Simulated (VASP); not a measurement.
# Ag (Fd-3m) in VASP: notebook

Ag is run at these levels: PBEsol; tasks: single point.

All numbers are computed with VASP 6.6.1; they aren't measurements. Logs are shortened: lines on timing, memory, paths and dates and some standing lists are left out, and cuts for length are marked.

## (1) The cell of the first run

It takes space group Fd-3m (No. 227, cubic). Conventional cell: a = 5.676 Å, b = 5.676 Å, c = 5.676 Å, α = 90.00°, β = 90.00°, γ = 90.00°. Ag (site symmetry -43m) has 4 Ag at 2.46 Å within 3.2 Å.

This isn't the form of Ag at room conditions, which is fcc.

## (2) Single point, PBEsol

INCAR reads:

```
ALGO = Normal
EDIFF = 1E-6
ENCUT = 500
GGA = PS
GGA_COMPAT = F
ISIF = 2
ISMEAR = -1
LASPH = T
LCHARG = F
LREAL = F
LWAVE = F
NBANDS = 18
NELM = 120
PREC = Accurate
SIGMA = 0.05
```

KPOINTS reads:

```
k-points
0
Gamma
  12 12 12
```

POSCAR reads:

```
Ag
1.0
    0.0000000000      2.8381564130      2.8381564130
    2.8381564130      0.0000000000      2.8381564130
    2.8381564130      2.8381564130      0.0000000000
Ag
2
Direct
   -0.1250000000     -0.1250000000     -0.1250000000
    0.1250000000      0.1250000000      0.1250000000
```

Potentials or basis: VASP PAW PBE potentials, release 64 (Ag).

On the command line:

```
> cat potpaw_PBE.64/Ag/POTCAR > POTCAR
> mpirun -np 1 vasp_std > vasp.out
```

OUTCAR:

```text
EDIFF = 1E-6
   ENCUT = 500
   GGA = PS
   ISIF = 2
   ISMEAR = -1
   LASPH = T
   LREAL = F
   NELM = 120
   PREC = Accurate

 ion  position               nearest neighbor table
   1  0.875  0.875  0.875-   2 2.46   2 2.46   2 2.46   2 2.46
   2  0.125  0.125  0.125-   1 2.46   1 2.46   1 2.46   1 2.46

  LATTYP: Found a face centered cubic cell.
 ALAT       =     5.6763128260

  Lattice vectors:

 A1 = (   0.0000000000,   2.8381564130,   2.8381564130)
 A2 = (   2.8381564130,   0.0000000000,   2.8381564130)
 A3 = (   2.8381564130,   2.8381564130,   0.0000000000)

Analysis of symmetry for initial positions (statically):
=====================================================================
 Subroutine PRICEL returns:
 Original cell was already a primitive cell.

 Routine SETGRP: Setting up the symmetry group for a
 face centered cubic supercell.

 Subroutine GETGRP returns: Found 48 space group operations
 (whereof 12 operations were pure point group operations)
 out of a pool of 48 trial point group operations.

The static configuration has the point symmetry D_3d.
 The point group associated with its full space group is O_h .

Analysis of symmetry for dynamics (positions and initial velocities):
=====================================================================
 Subroutine PRICEL returns:
 Original cell was already a primitive cell.

 Routine SETGRP: Setting up the symmetry group for a
 face centered cubic supercell.

 Subroutine GETGRP returns: Found 48 space group operations
 (whereof 12 operations were pure point group operations)
 out of a pool of 48 trial point group operations.

The dynamic configuration has the point symmetry D_3d.
 The point group associated with its full space group is O_h .

 Subroutine INISYM returns: Found 48 space group operations
 (whereof 12 operations are pure point group operations),
 and found     1 'primitive' translations

----------------------------------------------------------------------------------------

                                     Primitive cell

  volume of cell :      45.7234

  direct lattice vectors                    reciprocal lattice vectors
     0.000000000  2.838156413  2.838156413    -0.176170699  0.176170699  0.176170699
[... 80 lines left out ...]
   ISPIN  =      1    spin polarized calculation?
   LNONCOLLINEAR =      F non collinear calculations
   LSORBIT =      F    spin-orbit coupling
   LASPH  =      T    aspherical Exc in radial PAW
   ENCUT  =  500.0 eV  36.75 Ry    6.06 a.u.   7.32  7.32  7.32*2*pi/ulx,y,z
   NELM   =    120;   NELMIN=  2; NELMDL= -5     # of ELM steps
   EDIFF  = 0.1E-05   stopping-criterion for ELM
   LREAL  =      F    real-space projection
   EDIFFG = 0.1E-04   stopping-criterion for IOM
   NSW    =      0    number of steps for IOM
   IBRION =     -1    ionic relax: 0-MD 1-quasi-New 2-CG
   NFREE  =      0    steps in history (QN), initial steepest desc. (CG)
   ISIF   =      2    stress and relaxation
   ISYM   =      2    0-nonsym 1-usesym 2-fastsym
   POTIM  = 0.5000    time-step for ionic-motion
   TEBEG  =    0.0;   TEEND  =   0.0 temperature during run
   PSTRESS=    0.0 pullay stress
   NELECT =      22.0000    total number of electrons
   NUPDOWN=      -1.0000    fix difference up-down
   EMIN   =  10.00;   EMAX   =-10.00  energy-range for DOS
   EFERMI =   0.00;   METHOD = LEGACY
   ISMEAR =    -1;   SIGMA  =   0.05  broadening in eV -4-tet -1-fermi 0-gaus
   EFERMI_NEDOS =   21; number of points for ismear=-14 and -15
   IALGO  =     38    algorithm
   IMIX   =      4    mixing-type and parameters
     AMIX     =   0.40;   BMIX     =  1.00
     AMIX_MAG =   1.60;   BMIX_MAG =  1.00
  volume/ion in A,a.u.               =      22.86       154.28
  Fermi-wavevector in a.u.,A,eV,Ry     =   1.282831  2.424199 22.390496  1.645655
  Thomas-Fermi vector in A             =   2.415119
   LORBIT       =      0    0 simple, 1 ext, 2 COOP (PROOUT), +10 PAW based schemes
   GGA     = PS    functional components
   LHFCALC =     F    Hartree Fock is set to
   AEXX    =    0.0000 exact exchange contribution
   IVDW    =     0    specifies the selected vdW correction
   LEPSILON=     F    determine dielectric tensor
   LRPA    =     F    only Hartree local field effects (RPA)
 non-spin polarized calculation
  energy-cutoff  :      500.00
  volume of cell :       45.72
 maximum number of plane-waves:      1211
 NGX is ok and might be reduce to    30

 number of electron      22.0000002 magnetization

 Free energy of the ion-electron system (eV)
  ---------------------------------------------------
  ext. energy  EPLUGINS =         0.00000000
  ---------------------------------------------------
  free energy    TOTEN  =        -4.34988061 eV

  energy without entropy =       -4.34445952  energy(sigma->0) =       -4.34717007

 E-fermi :   4.8331     XC(G=0): -10.4512

 val. band max:        4.7690250864   @ k =  -0.4167   0.3333   0.0000
 cond. band min:       4.8555468669   @ k =  -0.4167   0.2500   0.0833
 fundamental gap:      0.0865217805
 Fermi energy:         4.8331185910

 k-point     1 :       0.0000    0.0000    0.0000
  band No.  band energies     occupation
      1      -1.1699      2.00000
      2      -0.6233      2.00000
      3      -0.6233      2.00000
      4      -0.5594      2.00000
      5      -0.5594      2.00000
      6      -0.5594      2.00000
[... 481 lines left out ...]
      5      -0.0141      2.00000
      6       0.0986      2.00000
[... 10 lines left out ...]
     17      17.5569      0.00000
     18      19.5677      0.00000

 [... further k-points ...]

------------------------ aborting loop because EDIFF is reached ----------------------------------------

  FORCE on cell =-STRESS in cart. coord.  units (eV):
  Direction    XX          YY          ZZ          XY          YZ          ZX
  --------------------------------------------------------------------------------------
  -------------------------------------------------------------------------------------
  Total        3.6354061      3.6354061      3.6354061      0.0000000     -0.0000000     -0.0000000
  in kB      127.3868339    127.3868339    127.3868339      0.0000000     -0.0000000     -0.0000000
  external PRESSURE =     127.3868339 kB  Pullay stress =       0.0000000 kB

 VOLUME and BASIS-vectors are now :
 -----------------------------------------------------------------------------
  energy-cutoff  :      500.00
  volume of cell :       45.72
      direct lattice vectors                 reciprocal lattice vectors
     0.000000000  2.838156413  2.838156413    -0.176170699  0.176170699  0.176170699
     2.838156413  0.000000000  2.838156413     0.176170699 -0.176170699  0.176170699
     2.838156413  2.838156413  0.000000000     0.176170699  0.176170699 -0.176170699

 POSITION                                       TOTAL-FORCE (eV/Angst)
 -----------------------------------------------------------------------------------
      4.96677      4.96677      4.96677        -0.000000      0.000000      0.000000
      0.70954      0.70954      0.70954         0.000000     -0.000000     -0.000000
 -----------------------------------------------------------------------------------
    total drift:                               -0.000000      0.000000      0.000000

  FREE ENERGIE OF THE ION-ELECTRON SYSTEM (eV)
  ---------------------------------------------------
  free  energy   TOTEN  =        -4.3498806073 eV

  energy  without entropy=       -4.3444595244  energy(sigma->0) =       -4.34717007
```

It took 40 s on 1 thread of Intel Xeon 8481C, shared host; peak memory 0.2 GiB.

What came out:

```
Free energy            : -4.3499 eV
Pressure               : 12.7 GPa
Band gap on the k mesh : zero (bands 11 and 12 overlap by 1.36 eV)
```

Caveat: the cell stands under pressure; the PAW data sets were made with another functional, which shifts forces and pressure a little.

## (3) Single point, PBEsol

INCAR reads:

```
PREC     = Accurate       # precision mode
ENCUT    = 500            # plane-wave cutoff, eV
EDIFF    = 1E-6           # SCF threshold, eV
ISMEAR   = -1             # smearing method
SIGMA    = 0.05           # smearing width, eV
LREAL    = False          # projectors in reciprocal space
LASPH    = True           # aspherical terms in the spheres
NELM     = 120            # most SCF steps
ALGO     = Normal         # electronic algorithm
ISIF     = 2              # what is computed and relaxed
LWAVE    = False          # write WAVECAR
LCHARG   = False          # write CHGCAR
GGA      = PS             # functional
NBANDS   = 18             # bands
GGA_COMPAT= False
```

KPOINTS reads:

```
Automatic mesh
0
Gamma
  12 12 12
```

POSCAR reads:

```
Ag
1.0
    0.0000000000      2.8386047645      2.8386047645
    2.8386047645      0.0000000000      2.8386047645
    2.8386047645      2.8386047645      0.0000000000
Ag
2
Direct
   -0.1250000000     -0.1250000000     -0.1250000000
    0.1250000000      0.1250000000      0.1250000000
```

Potentials or basis: VASP PAW PBE potentials, release 64 (Ag).

On the command line:

```
> cat potpaw_PBE.64/Ag/POTCAR > POTCAR
> mpirun -np 1 vasp_std > vasp.out
```

It took 38 s on 1 thread of Intel Xeon 8481C, shared host; peak memory 0.2 GiB.

It converged, with:

```
Free energy            : -4.3516 eV
Pressure               : 12.7 GPa
Band gap on the k mesh : zero (bands 11 and 12 overlap by 1.36 eV)
```

Levels at points of the mesh, in eV from the Fermi level:
| k point | band 7 | band 8 | band 9 | band 10 | band 11 | band 12 | band 13 | band 14 | band 15 | band 16 |
| --- | --- | --- | --- | --- | --- | --- | --- | --- | --- | --- |
| (0.00, 0.00, 0.00) | -3.53 | -3.53 | -3.53 | -2.55 | -2.55 | 10.44 | 10.44 | 10.44 | 10.92 | 10.92 |
| (0.50, 0.00, 0.00) | -3.30 | -3.30 | -2.67 | -2.67 | -1.30 | -0.63 | 7.30 | 7.30 | 9.76 | 11.39 |
| (0.50, 0.50, 0.00) | -3.94 | -3.94 | -2.51 | -2.51 | 0.28 | 0.28 | 3.68 | 3.68 | 8.19 | 8.19 |

Caveat: the cell stands under pressure; the PAW data sets were made with another functional, which shifts forces and pressure a little.

The gap in the log of VASP goes by the Fermi energy; the results here count the filled bands.